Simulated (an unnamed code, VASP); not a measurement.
SbSeBr3: VASP beside the unnamed code

File INCAR:

```
SYSTEM = SbSeBr3
ALGO     = Normal         ! electronic algorithm
EDIFF    = 1E-6           ! SCF threshold, eV
ENCUT    = 520            ! plane-wave cutoff, eV
GGA      = PE             ! functional
ISIF     = 2              ! what is computed and relaxed
ISMEAR   = 0              ! smearing method
LASPH    = .True.         ! aspherical terms in the spheres
LCHARG   = .True.         ! write CHGCAR
LELF     = .True.         ! ELF
LREAL    = .False.        ! projectors in reciprocal space
LVHAR    = .True.       
LWAVE    = .False.        ! write WAVECAR
NBANDS   = 24             ! bands
NELM     = 80             ! most SCF steps
PREC     = Accurate       ! precision mode
SIGMA    = 0.1            ! smearing width, eV
```

Contents of KPOINTS:

```
k-points
0
Gamma
  6 6 2
  0 0 0
```

Contents of POSCAR:

```
SbSeBr3
1.0
    4.7817909400      0.0000000000      0.0000000000
   -2.3908954700      4.1411524300      0.0000000000
    0.0000000000      0.0000000000      9.3813805900
Sb Se Br
1 1 3
Direct
    0.0000000000      0.0000000000      0.0000000000
    0.3333333300      0.6666666700      0.0000000000
    0.0000000000      0.0000000000      0.5000000000
    0.6666666700      0.3333333300      0.5000000000
    0.3333333300      0.6666666700      0.5000000000
```

Input for the unnamed code:

```yaml
crystal:
  lattice:
    - [4.78179094, 0.0, 0.0]
    - [-2.39089547, 4.14115243, 0.0]
    - [0.0, 0.0, 9.38138059]
  atoms:
    - { symbol: Sb, position: [0.0, 0.0, 0.0] }
    - { symbol: Se, position: [0.33333333, 0.66666667, 0.0] }
    - { symbol: Br, position: [0.0, 0.0, 0.5] }
    - { symbol: Br, position: [0.66666667, 0.33333333, 0.5] }
    - { symbol: Br, position: [0.33333333, 0.66666667, 0.5] }
basis:
  ecutwfc: 420
kpoints:
  mp_grid: { grid: [6, 6, 2] }
hamiltonian:
  xc: pbe
scf:
  occupations: { method: gaussian, width: 0.1 }
  lower_state_search: "off"
output:
  forces: true
  stress: true
  eigenvalues: true
```

Alike in both runs: task single point; functional PBE; k mesh 6 × 6 × 2; occupations gaussian, width 0.1 eV; no spin polarisation.

|  | VASP | unnamed code |
| --- | --- | --- |
| version | VASP 6.6.1 | unnamed code |
| potentials or method | VASP PAW PBE potentials, release 64 (Sb, Se, Br) | scalar-relativistic, plane waves, PAW |
| plane-wave cutoff (eV) | 520 | 420 |
| valence electrons in the cell | 32 | 52 |

|  | VASP | unnamed code | unnamed code less VASP |
| --- | --- | --- | --- |
| gap on the k mesh at the Fermi level (eV) | none | none | - |
| pressure (GPa) | 5.6 | 5.6 | 0.00 |
| traceless stress, the component that is largest in VASP (GPa) | -5.72 | -5.72 | -0.002 |

A gap of «none» marks a metal or a gap that the smearing closes. With one functional, cell and mesh, what is left measures potentials, basis and numerics. VASP's potentials hold 32 valence electrons a cell and the unnamed code's 52, so a difference there can come from the potentials and not from the codes.

Neither program's run includes spin-orbit coupling.

Run times:

|  | VASP | unnamed code |
| --- | --- | --- |
| wall time | not given | 6.5 s |
| run on | 1 core | 1 thread |
| processor | virtual AMD Turin | Arm Neoverse V2 |
| launch command | `mpirun -np 1 vasp_std > vasp.out` | `dft run input.yaml --threads 1 --pin off --max-ram 2560MiB --backend cpu --events-out ev --progress --plain --runs-dir out` |

Each time is that of a single run on a host shared with other jobs, which can slow it. A run may also have computed things that aren't shown. The unnamed code was a development build.
